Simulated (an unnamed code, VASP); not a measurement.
**One calculation of InP, two programs**

The input INCAR:

```
SYSTEM = InP
  ALGO = Normal
  EDIFF = 1E-6
  ENCUT = 500
  GGA = CA
  GGA_COMPAT = .False.
  ISIF = 2
  ISMEAR = 0
  LASPH = .True.
  LCHARG = .False.
  LREAL = .False.
  LWAVE = .False.
  NBANDS = 16
  NELM = 120
  PREC = Accurate
  SIGMA = 0.01
```

The input KPOINTS:

```
k-points
0
Gamma
  8 8 8
  0 0 0
```

File POSCAR:

```
InP
1.0
    0.0000000000      2.9136593883      2.9136593883
    2.9136593883      0.0000000000      2.9136593883
    2.9136593883      2.9136593883      0.0000000000
In P
1 1
Direct
    0.0017160551      0.0017160551      0.0017160551
    0.7500000000      0.7500000000      0.7500000000
```

Input for the unnamed code:

```yaml
crystal:
  lattice:
    - [0.0, 2.91365938834, 2.91365938834]
    - [2.91365938834, 0.0, 2.91365938834]
    - [2.91365938834, 2.91365938834, 0.0]
  atoms:
    - { symbol: In, position: [0.001716055082, 0.001716055082, 0.001716055082] }
    - { symbol: P, position: [0.75, 0.75, 0.75] }
kpoints:
  mp_grid: { grid: [8, 8, 8] }
scf:
  occupations: { method: fixed }
  convergence: { dr2_threshold: 1.0e-10 }
hamiltonian:
  xc: lda
  pseudopotentials: { kind: paw }
output:
  forces: true
  stress: true
  eigenstates:
    kpoints:
      - [0.0, 0.0, 0.0]
      - [0.0, -0.5, 0.0]
      - [-0.5, 0.0, 0.0]
      - [0.0, 0.0, -0.5]
      - [-0.5, -0.5, -0.5]
      - [0.5, 0.5, 0.0]
      - [0.5, 0.0, 0.5]
      - [0.0, 0.5, 0.5]
  eigenvalues: true
```

Change from the starting cell: atom 1 moved by [0.01, 0.01, 0.01] A, PAW files.

Alike in both runs: task single point; functional LDA; k mesh 8 × 8 × 8; no spin polarisation.

|  | VASP | unnamed code |
| --- | --- | --- |
| version | VASP 6.6.1 | unnamed code |
| potentials or method | VASP PAW LDA potentials, release 64 (In_d, P) | PAW with the unnamed code's default frozen-core files, scalar-relativistic |
| plane-wave cutoff (eV) | 500 | 420 |
| occupations | gaussian, width 0.01 eV | fixed |
| valence electrons in the cell | 18 | 18 |

```csv
,VASP,unnamed code,unnamed code less VASP
gap on the k mesh at the Fermi level (eV),0.57,0.54,-0.029
pressure (GPa),0.0,0.0,-0.02
"traceless stress, the component that is largest in VASP (GPa)",-0.26,-0.26,-0.001
rms of the force components (eV/Å),0.080,0.080,+0.0002
```

LDA's correlation is that of Perdew and Zunger in VASP and of Perdew and Wang (1992) in the unnamed code. Atom by atom the forces differ by 0.000 eV/Å (rms over components).

How long it took:

- unnamed code: 6.1 s of wall time on 1 thread of an Arm Neoverse V2, started by `dft run input.yaml --threads 1 --pin off --max-ram 3072MiB --backend cpu --events-out ev --progress --plain --runs-dir out`.

Each run was timed once on a shared host, so it is rough. A run may also have computed things that aren't shown. The unnamed code was a development build. These times show the scale of the cost.
